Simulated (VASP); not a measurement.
# GaC18 in VASP: relaxation of the atoms with PBE

Aim: the relaxation of the atoms of GaC18 with PBE.

Everything below comes from runs of VASP 6.6.1. Logs are shortened: lines on timing, memory, paths and dates and some standing lists are left out, and cuts for length are marked.

## 1. The cell of the first run

The cell holds a slab with vacuum, 19 atoms: a = 7.398 Å, b = 7.398 Å, c = 11.000 Å, α = 90.00°, β = 90.00°, γ = 120.00°.

## 2. Relaxation of the atoms, PBE, collinear spin

The input, INCAR:

```
ALGO = Normal
EDIFF = 1E-7
EDIFFG = -0.03
ENCUT = 520
GGA = PE
IBRION = 2
ISIF = 2
ISMEAR = 0
ISPIN = 2
LASPH = T
LCHARG = F
LORBIT = 11
LREAL = Auto
LWAVE = F
MAGMOM = 0 0 0 0 0 0 0 0 0 0 0 0 0 0 0 0 0 0 1
NELM = 150
NSW = 80
PREC = Accurate
SIGMA = 0.05
```

The input, KPOINTS:

```
k-points
0
Gamma
  2 2 1
```

The input, POSCAR:

```
GaC18
1.0
    7.3980000000      0.0000000000      0.0000000000
   -3.6990000000      6.4068560000      0.0000000000
    0.0000000000      0.0000000000     11.0000000000
C Ga
18 1
Direct
    0.0000000000      0.0000000000      0.0909091000
    0.2222222000      0.1111111000      0.0909091000
    0.0000000000      0.3333333000      0.0909091000
    0.2222222000      0.4444444000      0.0909091000
    0.0000000000      0.6666667000      0.0909091000
    0.2222222000      0.7777778000      0.0909091000
    0.3333333000      0.0000000000      0.0909091000
    0.5555556000      0.1111111000      0.0909091000
    0.3333333000      0.3333333000      0.0909091000
    0.5555556000      0.4444444000      0.0909091000
    0.3333333000      0.6666667000      0.0909091000
    0.5555556000      0.7777778000      0.0909091000
    0.6666667000      0.0000000000      0.0909091000
    0.8888889000      0.1111111000      0.0909091000
    0.6666667000      0.3333333000      0.0909091000
    0.8888889000      0.4444444000      0.0909091000
    0.6666667000      0.6666667000      0.0909091000
    0.8888889000      0.7777778000      0.0909091000
    0.3727473000      0.4154965000      0.2700000000
```

Potentials or basis: VASP PAW PBE potentials, release 64 (C, Ga_d).

Started as:

```sh
cat potpaw_PBE.64/C/POTCAR potpaw_PBE.64/Ga_d/POTCAR > POTCAR
mpirun -np 4 vasp_std > vasp.out
```

OUTCAR:

```text
EDIFF = 1E-7
   EDIFFG = -0.03
   ENCUT = 520
   GGA = PE
   IBRION = 2
   ISIF = 2
   ISMEAR = 0
   ISPIN = 2
   LASPH = T
   LORBIT = 11
   LREAL = Auto
   NELM = 150
   NSW = 80
   PREC = Accurate

 ion  position               nearest neighbor table
   1  0.000  0.000  0.091-   2 1.42  14 1.42  18 1.42
   2  0.222  0.111  0.091-   1 1.42   7 1.42   9 1.42
   3  0.000  0.333  0.091-   4 1.42  16 1.42  14 1.42
   4  0.222  0.444  0.091-   3 1.42   9 1.42  11 1.42  19 2.32
   5  0.000  0.667  0.091-   6 1.42  18 1.42  16 1.42
   6  0.222  0.778  0.091-   5 1.42  11 1.42   7 1.42
   7  0.333  0.000  0.091-   2 1.42   6 1.42   8 1.42
   8  0.556  0.111  0.091-  13 1.42  15 1.42   7 1.42
   9  0.333  0.333  0.091-   4 1.42   2 1.42  10 1.42  19 2.04
  10  0.556  0.444  0.091-  15 1.42   9 1.42  17 1.42  19 2.34
  11  0.333  0.667  0.091-   6 1.42  12 1.42   4 1.42
  12  0.556  0.778  0.091-  17 1.42  13 1.42  11 1.42
  13  0.667  0.000  0.091-  14 1.42   8 1.42  12 1.42
  14  0.889  0.111  0.091-  13 1.42   1 1.42   3 1.42
  15  0.667  0.333  0.091-  16 1.42  10 1.42   8 1.42
  16  0.889  0.444  0.091-  15 1.42   3 1.42   5 1.42
  17  0.667  0.667  0.091-  18 1.42  12 1.42  10 1.42
  18  0.889  0.778  0.091-  17 1.42   5 1.42   1 1.42
  19  0.373  0.415  0.270-   9 2.04   4 2.32  10 2.34

  LATTYP: Found a hexagonal cell.
 ALAT       =     7.3980000000
 C/A-ratio  =     1.4868883482

  Lattice vectors:

 A1 = (   7.3980000000,   0.0000000000,   0.0000000000)
 A2 = (  -3.6990000000,   6.4068560000,   0.0000000000)
 A3 = (   0.0000000000,   0.0000000000,  11.0000000000)

Analysis of symmetry for initial positions (statically):
=====================================================================
 Subroutine PRICEL returns:
 Original cell was already a primitive cell.

 Routine SETGRP: Setting up the symmetry group for a
 hexagonal supercell.

 Subroutine GETGRP returns: Found  1 space group operations
 (whereof  1 operations were pure point group operations)
 out of a pool of 24 trial point group operations.

The static configuration has the point symmetry C_1 .

Analysis of symmetry for dynamics (positions and initial velocities):
=====================================================================
 Subroutine PRICEL returns:
 Original cell was already a primitive cell.

 Routine SETGRP: Setting up the symmetry group for a
 hexagonal supercell.

[... 183 lines left out ...]
  energy without entropy =     -166.85085682  energy(sigma->0) =     -166.85085682

------------------------ aborting loop because EDIFF is reached ----------------------------------------

  FORCE on cell =-STRESS in cart. coord.  units (eV):
  Direction    XX          YY          ZZ          XY          YZ          ZX
  --------------------------------------------------------------------------------------
  -------------------------------------------------------------------------------------
  Total        5.1071710      5.1063448      5.8477891     -0.0045461      0.9629441      0.0063646
  in kB       15.6941937     15.6916549     17.9700924     -0.0139700      2.9591002      0.0195583
  external PRESSURE =      16.4519803 kB  Pullay stress =       0.0000000 kB
[... 144 lines left out ...]
  FREE ENERGIE OF THE ION-ELECTRON SYSTEM (eV)
  ---------------------------------------------------
  free  energy   TOTEN  =      -167.1357008596 eV

  energy  without entropy=     -167.1357008596  energy(sigma->0) =     -167.13570086

[... ionic steps 4 to 76 ...]

--------------------------------------- Ionic step       77  -------------------------------------------

 number of electron      85.0000000 magnetization       0.0000000

 number of electron      85.0000000 magnetization      -0.0000000
[... 107 lines left out ...]
 number of electron      84.9999999 magnetization       0.0000000

 number of electron      84.9999999 magnetization      -0.0000000

 Free energy of the ion-electron system (eV)
  ---------------------------------------------------
  ext. energy  EPLUGINS =         0.00000000
  ---------------------------------------------------
  free energy    TOTEN  =      -167.37736338 eV

  energy without entropy =     -167.37736338  energy(sigma->0) =     -167.37736338

 E-fermi :  -0.5904     XC(G=0):  -4.4771

 val. band max:       -0.8559362734   @ k =   0.0000   0.0000   0.0000
 cond. band min:       0.6233422825   @ k =   0.5000   0.5000   0.0000
 fundamental gap:      1.4792785559
 Fermi energy:        -0.5904067388

 spin component 1

 k-point     1 :       0.0000    0.0000    0.0000
  band No.  band energies     occupation
      1     -20.3468      1.00000
      2     -17.9663      1.00000
      3     -17.8238      1.00000
      4     -17.8215      1.00000
      5     -17.6156      1.00000
      6     -17.6142      1.00000
[... 217 lines left out ...]
     53       4.1345      0.00000
     54       4.3729      0.00000
 Fermi energy:        -0.5904067388

 spin component 2

 k-point     1 :       0.0000    0.0000    0.0000
  band No.  band energies     occupation
      1     -20.3468      1.00000
      2     -17.9663      1.00000
      3     -17.8238      1.00000
      4     -17.8215      1.00000
      5     -17.6156      1.00000
      6     -17.6142      1.00000
[... 217 lines left out ...]
     53       4.1345      0.00000
     54       4.3729      0.00000
 [bands above 54 left out]

------------------------ aborting loop because EDIFF is reached ----------------------------------------

  FORCE on cell =-STRESS in cart. coord.  units (eV):
  Direction    XX          YY          ZZ          XY          YZ          ZX
  --------------------------------------------------------------------------------------
  -------------------------------------------------------------------------------------
  Total        5.2788071      5.2814394     -0.1106309     -0.0082392     -0.0022886     -0.0027333
  in kB       16.2216267     16.2297157     -0.3399655     -0.0253189     -0.0070329     -0.0083994
  external PRESSURE =      10.7037923 kB  Pullay stress =       0.0000000 kB
[... 34 lines left out ...]
  FREE ENERGIE OF THE ION-ELECTRON SYSTEM (eV)
  ---------------------------------------------------
  free  energy   TOTEN  =      -167.3773633815 eV

  energy  without entropy=     -167.3773633815  energy(sigma->0) =     -167.37736338

 reached required accuracy - stopping structural energy minimisation

 total charge

# of ion       s       p       d       tot
------------------------------------------
    1        0.862   1.795   0.000   2.656
    2        0.861   1.801   0.000   2.662
    3        0.861   1.802   0.000   2.662
    4        0.861   1.786   0.000   2.647
    5        0.861   1.794   0.000   2.656
    6        0.861   1.801   0.000   2.661
[... 11 lines left out ...]
   18        0.861   1.801   0.000   2.661
   19        1.221   0.243   9.946  11.410
--------------------------------------------------
tot         16.719  32.534   9.946  59.199

 magnetization (x)

# of ion       s       p       d       tot
------------------------------------------
    1        0.000   0.000   0.000   0.000
    2        0.000  -0.000   0.000  -0.000
    3        0.000   0.000   0.000   0.000
    4       -0.000   0.000   0.000  -0.000
    5       -0.000  -0.000   0.000  -0.000
    6        0.000   0.000   0.000   0.000
[... 11 lines left out ...]
   18        0.000   0.000   0.000   0.000
   19        0.000  -0.000  -0.000   0.000
--------------------------------------------------
tot          0.000   0.000  -0.000   0.000
```

CONTCAR:

```text
GaC18
   1.00000000000000
     7.3979999999999997    0.0000000000000000    0.0000000000000000
    -3.6989999999999998    6.4068560000000003    0.0000000000000000
     0.0000000000000000    0.0000000000000000   11.0000000000000000
  C               Ga
    18     1
Direct
     0.9961698838252599    0.9925942309824052    0.0900240715634262
     0.2179162725224522    0.1026949085379476    0.0902306909904002
     0.9951513195020045    0.3253489359896503    0.0903178671728564
     0.2170384760235212    0.4363035931411527    0.0902003608208696
     0.9961575241006860    0.6591527284035178    0.0898138643538900
     0.2179354781515214    0.7708136335376859    0.0898010385933685
[... 11 lines left out ...]
     0.8860415680504620    0.7708255141691799    0.0898932484053198
     0.4414828913496094    0.5495594879460853    0.2876310288166485

  0.00000000E+00  0.00000000E+00  0.00000000E+00
  0.00000000E+00  0.00000000E+00  0.00000000E+00
  0.00000000E+00  0.00000000E+00  0.00000000E+00
  0.00000000E+00  0.00000000E+00  0.00000000E+00
  0.00000000E+00  0.00000000E+00  0.00000000E+00
  0.00000000E+00  0.00000000E+00  0.00000000E+00
[... 11 lines left out ...]
  0.00000000E+00  0.00000000E+00  0.00000000E+00
  0.00000000E+00  0.00000000E+00  0.00000000E+00
```

Run time: 83 min. Hardware: 4 MPI ranks of Intel Xeon Platinum 8488C (Sapphire Rapids), shared host; peak memory 0.34 GiB.

What came out:

| Item | Value |
| --- | --- |
| Free energy | -167.3774 eV |
| Energy gained by relaxing | 27.7 meV/atom |
| Ionic steps | 79 |
| Largest force after relaxing | 0.026 eV/Å |
| Net moment | 0.00 μB per cell |
| Valence electrons inside the program's atomic spheres | C 2.66, 2.65 (each value once); Ga 11.41 |

Forces on the atoms (eV/Å):
```
C    0.009 -0.010 -0.010
C    0.001 -0.004 -0.006
C    0.002  0.004 -0.021
C    0.007  0.004  0.017
C    0.001  0.016 -0.009
C   -0.017 -0.001  0.003
C    0.007  0.002 -0.008
C   -0.009 -0.016 -0.004
C   -0.003 -0.018 -0.004
C   -0.006 -0.009  0.019
C   -0.010  0.012  0.010
C   -0.002  0.011  0.015
C    0.001 -0.008  0.018
C   -0.007 -0.012 -0.013
C    0.001 -0.006 -0.015
C    0.000  0.018 -0.004
C    0.008  0.021  0.014
C    0.016  0.000  0.001
Ga   0.000 -0.003 -0.001
```

Step by step:
| step | energy change (eV) | largest force (eV/Å) | pressure (GPa) |
| --- | --- | --- | --- |
| 1 | 0.0000 | 3.0609 | 1.65 |
| 3 | -0.2848 | 1.3173 | 1.27 |
| 5 | -0.3506 | 0.5815 | 1.16 |
| 7 | -0.3768 | 0.3447 | 1.09 |
| 9 | -0.3847 | 0.2726 | 1.07 |
| 11 | -0.3908 | 0.2018 | 1.06 |
| 13 | -0.3953 | 0.1771 | 1.05 |
| 15 | -0.3988 | 0.2322 | 1.04 |
| 17 | -0.4059 | 0.1975 | 1.03 |
| 19 | -0.4127 | 0.3824 | 1.02 |
| 21 | -0.4210 | 0.2354 | 1.01 |
| 23 | -0.4243 | 0.2526 | 1.00 |
| 25 | -0.4335 | 0.2532 | 0.98 |
| 27 | -0.4379 | 0.2504 | 0.97 |
| 29 | -0.4427 | 0.2455 | 0.96 |
| 31 | -0.4489 | 0.7381 | 0.96 |
| 33 | -0.4556 | 0.4776 | 0.95 |
| 35 | -0.4716 | 0.3690 | 0.96 |
| 37 | -0.4877 | 0.3307 | 0.97 |
| 39 | -0.4977 | 0.2284 | 0.98 |
| 41 | -0.5101 | 0.1583 | 1.01 |
| 43 | -0.5146 | 0.1403 | 1.02 |
| 45 | -0.5176 | 0.1450 | 1.03 |
| 47 | -0.5195 | 0.1198 | 1.04 |
| 49 | -0.5208 | 0.0910 | 1.04 |
| 51 | -0.5216 | 0.0868 | 1.05 |
| 53 | -0.5223 | 0.0792 | 1.06 |
| 55 | -0.5226 | 0.0744 | 1.06 |
| 57 | -0.5230 | 0.0663 | 1.06 |
| 59 | -0.5234 | 0.0784 | 1.08 |
| 61 | -0.5237 | 0.0638 | 1.07 |
| 63 | -0.5241 | 0.0681 | 1.08 |
| 65 | -0.5244 | 0.0655 | 1.08 |
| 67 | -0.5246 | 0.0595 | 1.08 |
| 69 | -0.5250 | 0.0539 | 1.08 |
| 71 | -0.5256 | 0.0749 | 1.08 |
| 73 | -0.5260 | 0.0456 | 1.07 |
| 75 | -0.5262 | 0.0425 | 1.07 |
| 77 | -0.5262 | 0.0918 | 1.07 |
| 79 | -0.5265 | 0.0264 | 1.07 |

Final structure:
```xyz
19
Lattice="7.3980 0.0000 0.0000 -3.6990 6.4069 0.0000 0.0000 0.0000 11.0000" Properties=species:S:1:pos:R:3 pbc="T T T"
C     3.6981    6.3594    0.9903
C     1.2323    0.6580    0.9925
C     6.1587    2.0845    0.9935
C    -0.0082    2.7953    0.9922
C     4.9314    4.2231    0.9880
C    -1.2390    4.9385    0.9878
C    -1.2336    6.3592    0.9877
C     3.6983    0.6645    0.9861
C     1.2324    2.0798    0.9933
C     2.4727    2.7958    0.9896
C    -0.0078    4.2274    0.9881
C     1.2324    4.9437    0.9860
C     1.2322    6.3657    0.9854
C     6.1644    0.6643    0.9897
C     3.7038    2.0849    0.9899
C     4.9313    2.7995    0.9893
C     2.4724    4.2275    0.9879
C     3.7037    4.9386    0.9888
Ga    1.2333    3.5209    3.1639
```

Levels at points of the mesh, in eV from the Fermi level:
Spin up:
```tsv
k point	band 38	band 39	band 40	band 41	band 42	band 43	band 44	band 45	band 46	band 47
(0.00, 0.00, 0.00)	-3.70	-3.19	-3.18	-0.46	-0.46	-0.27	-0.27	1.91	1.91	2.37
(0.50, 0.00, 0.00)	-3.31	-3.10	-2.86	-2.75	-2.56	1.22	1.44	1.52	1.83	2.17
(0.00, 0.50, 0.00)	-3.31	-3.10	-2.86	-2.75	-2.56	1.21	1.44	1.52	1.83	2.17
(0.50, 0.50, 0.00)	-3.31	-3.10	-2.86	-2.75	-2.56	1.21	1.44	1.52	1.84	2.16
```
Spin down:
```csv
k point,band 40,band 41,band 42,band 43,band 44,band 45
"(0.00, 0.00, 0.00)",-3.18,-0.46,-0.46,-0.27,-0.27,1.91
"(0.50, 0.00, 0.00)",-2.86,-2.75,-2.56,1.22,1.44,1.52
"(0.00, 0.50, 0.00)",-2.86,-2.75,-2.56,1.21,1.44,1.52
"(0.50, 0.50, 0.00)",-2.86,-2.75,-2.56,1.21,1.44,1.52
```

Caveat: the k points lie up to 0.49 Å⁻¹ apart; there is no dipole correction, which matters where the two faces differ.
